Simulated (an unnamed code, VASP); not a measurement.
# Two plane-wave programs on AlV2N3

INCAR

```
SYSTEM = AlV2N3
ALGO = Normal ; EDIFF = 1E-6
ENCUT = 600 ; GGA = PE
GGA_COMPAT = .False. ; ISIF = 2
ISMEAR = 0 ; ISPIN = 2
LASPH = .True. ; LCHARG = .True.
LELF = .True. ; LMAXMIX = 4
LORBIT = 11 ; LREAL = .False.
LVHAR = .True. ; LWAVE = .False.
MAGMOM = 0 -2 -2 0 0 0 ; NBANDS = 35
NELM = 200 ; PREC = Accurate
SIGMA = 0.1
```

Contents of KPOINTS:

```
k-points
0
Gamma
  6 6 6
  0 0 0
```

Contents of POSCAR:

```
AlV2N3
1.0
    2.6778204600      1.5460403600      2.9874097400
   -2.6778204600      1.5460403600      2.9874097400
    0.0000000000     -3.0920807300      2.9874097400
Al V N
1 2 3
Direct
    0.5000000000      0.5000000000      0.5000000000
    0.8333333300      0.8333333300      0.8333333300
    0.1666666700      0.1666666700      0.1666666700
    0.0000000000      0.3333333300      0.6666666700
    0.3333333300      0.6666666700      0.0000000000
    0.6666666700      0.0000000000      0.3333333300
```

Input for the unnamed code:

```yaml
crystal:
  lattice:
    - [2.67782046, 1.54604036, 2.98740974]
    - [-2.67782046, 1.54604036, 2.98740974]
    - [0.0, -3.09208073, 2.98740974]
  atoms:
    - { symbol: Al, position: [0.5, 0.5, 0.5] }
    - { symbol: V, position: [0.83333333, 0.83333333, 0.83333333], spin: -2.0 }
    - { symbol: V, position: [0.16666667, 0.16666667, 0.16666667], spin: -2.0 }
    - { symbol: "N", position: [0.0, 0.33333333, 0.66666667] }
    - { symbol: "N", position: [0.33333333, 0.66666667, 0.0] }
    - { symbol: "N", position: [0.66666667, 0.0, 0.33333333] }
basis:
  ecutwfc: 420
kpoints:
  mp_grid: { grid: [6, 6, 6] }
hamiltonian:
  xc: pbe
scf:
  occupations: { method: gaussian, width: 0.1 }
  lower_state_search: "off"
output:
  forces: true
  stress: true
  eigenvalues: true
  populations: true
magnetization:
  spin_polarized: true
```

Alike in both runs: task single point; functional PBE; k mesh 6 × 6 × 6; occupations gaussian, width 0.1 eV; collinear spin.

|  | VASP | unnamed code |
| --- | --- | --- |
| version | VASP 6.6.1 | unnamed code |
| potentials or method | VASP PAW PBE potentials, release 64 (Al, V_sv, N) | scalar-relativistic, plane waves, PAW |
| plane-wave cutoff (eV) | 600 | 420 |
| valence electrons in the cell | 44 | 44 |

|  | VASP | unnamed code | unnamed code less VASP |
| --- | --- | --- | --- |
| gap on the k mesh at the Fermi level (eV) | none | none | - |
| rms of the force components (eV/Å) | 0.187 | 0.189 | +0.0022 |
| net moment per atom (μB) | 0.33 | 0.33 | -0.001 |
| size of the moment on the site where the two differ most (μB) | 0.92 | 0.82 | -0.102 |

Site moments also hang on the region over which each program counts them. Atom by atom the forces differ by 0.003 eV/Å (rms over components). A gap of «none» marks a metal or a gap that the smearing closes.

How long it took:

|  | unnamed code | VASP |
| --- | --- | --- |
| wall time | 59 s | not given |
| run on | 1 thread | 1 core |
| processor | Intel Xeon at 2.5 GHz (Skylake/Cascade Lake) | virtual AMD Turin |
| launch command | `dft run input.yaml --threads 1 --pin off --max-ram 2560MiB --backend cpu --events-out ev --progress --plain --runs-dir out` | `mpirun -np 1 vasp_std > vasp.out` |

Each time is that of a single run on a shared host, so it is rough. A time includes anything else that the run computed. The unnamed code was a development build. These times show the scale of the cost.
